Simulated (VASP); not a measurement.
Here is a VASP 6.6.1 calculation.

File POSCAR:

```
ZnSe
1.0
    0.0000000000      2.8338000000      2.8338000000
    2.8338000000      0.0000000000      2.8338000000
    2.8338000000      2.8338000000      0.0000000000
Zn Se
1 1
Direct
    0.0000000000      0.0000000000      0.0000000000
    0.2500000000      0.2500000000      0.2500000000
```

INCAR.step1

```
SYSTEM = ZnSe
ALGO = Normal ; EDIFF = 1E-5
ENCUT = 400 ; GGA = PE
GGA_COMPAT = .False. ; ISIF = 2
ISMEAR = 0 ; LASPH = .True.
LREAL = .False. ; LWAVE = .True.
NBANDS = 16 ; NELM = 120
PREC = Accurate ; SIGMA = 0.01
```

Contents of INCAR.step2:

```
SYSTEM = ZnSe
AEXX = 0.35 ; ALGO = Normal
EDIFF = 1E-6 ; ENCUT = 400
GGA = PE ; GGA_COMPAT = .False.
HFSCREEN = 0.20786987370883472 ; ISIF = 2
ISMEAR = 0 ; ISTART = 1
LASPH = .True. ; LCHARG = .True.
LELF = .True. ; LHFCALC = .True.
LREAL = .False. ; LVHAR = .True.
LWAVE = .False. ; NBANDS = 16
NELM = 120 ; PREC = Accurate
PRECFOCK = Normal ; SIGMA = 0.01
```

Contents of KPOINTS:

```
k-points
0
Gamma
  3 3 3
  0 0 0
```

Potentials or basis: VASP PAW PBE potentials, release 64 (Zn, Se).

The run is started by

```sh
$ cat potpaw_PBE.64/Zn/POTCAR potpaw_PBE.64/Se/POTCAR > POTCAR
$ cp INCAR.step1 INCAR
$ mpirun -np 1 vasp_std > vasp.out
$ cp INCAR.step2 INCAR
$ mpirun -np 1 vasp_std > vasp.out
```

Question: Predict the band gap on the k mesh.

Answer: 2.98 eV.

Question: What does it give for the pressure?

Answer: 1.6 GPa.

Caveat: the k points lie up to 0.64 Å⁻¹ apart; the PAW data sets were made with another functional, which shifts forces and pressure a little.

Run time: the VASP run behind this (2 atoms in its input) took 1.8 min (wall time) on one MPI rank of Intel Xeon 8481C. The host was shared with other jobs.
